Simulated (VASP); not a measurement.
Here is a VASP 6.6.1 calculation.

Contents of INCAR:

```
PREC = Accurate ; ENCUT = 400
EDIFF = 1E-6 ; ISMEAR = 0
SIGMA = 0.05 ; LREAL = False
LASPH = True ; NELM = 120
ALGO = Normal ; ISIF = 2
LWAVE = False ; LCHARG = False
LDIPOL = True ; IDIPOL = 3
DIPOL = 0.5 0.5 0.387 ; GGA = PE
IVDW = 12 ; NBANDS = 33
GGA_COMPAT = False ; NELMDL = -8
```

Contents of KPOINTS:

```
regular mesh
0
Gamma
  9 9 1
```

File POSCAR:

```
ZrSe2
1.0
    3.7546299766      0.0000000000      0.0000000000
   -1.8773149883      3.2516049415      0.0000000000
    0.0000000000      0.0000000000     23.8752162752
Se Zr
4 2
Direct
    0.6666666667      0.3333333333      0.1884799680
    0.3333333333      0.6666666667      0.3218174630
    0.8333333333      1.0000000000      0.4519397450
    0.5000000000      1.3333333333      0.5852659616
    0.0000000000      0.0000000000      0.2552415393
    0.1666666667      0.6666666667      0.5185178904
```

Potentials or basis: VASP PAW PBE potentials, release 64 (Se, Zr_sv).

Launch:

```bash
$ cat potpaw_PBE.64/Se/POTCAR potpaw_PBE.64/Zr_sv/POTCAR > POTCAR
$ mpirun -np 1 vasp_std > vasp.out
```

Q: Predict the largest force.

A: 0.033 eV/Å.

Q: Estimate the band gap on the k mesh.

A: 0.23 eV, indirect (least direct gap 1.05 eV).

Q: Estimate the dispersion energy per atom.

A: -0.327 eV.

Forces on the atoms (eV/Å):
```
Se  -0.005 -0.004 -0.016
Se  -0.021 -0.019  0.016
Se   0.021  0.019 -0.016
Se   0.005  0.004  0.019
Zr   0.006 -0.002 -0.002
Zr  -0.006  0.002 -0.001
```

The PBE+D3(BJ) single point behind this (6 atoms in its input) took 11 min (wall time) on one MPI rank of AMD EPYC 7R13. The host was shared with other jobs.
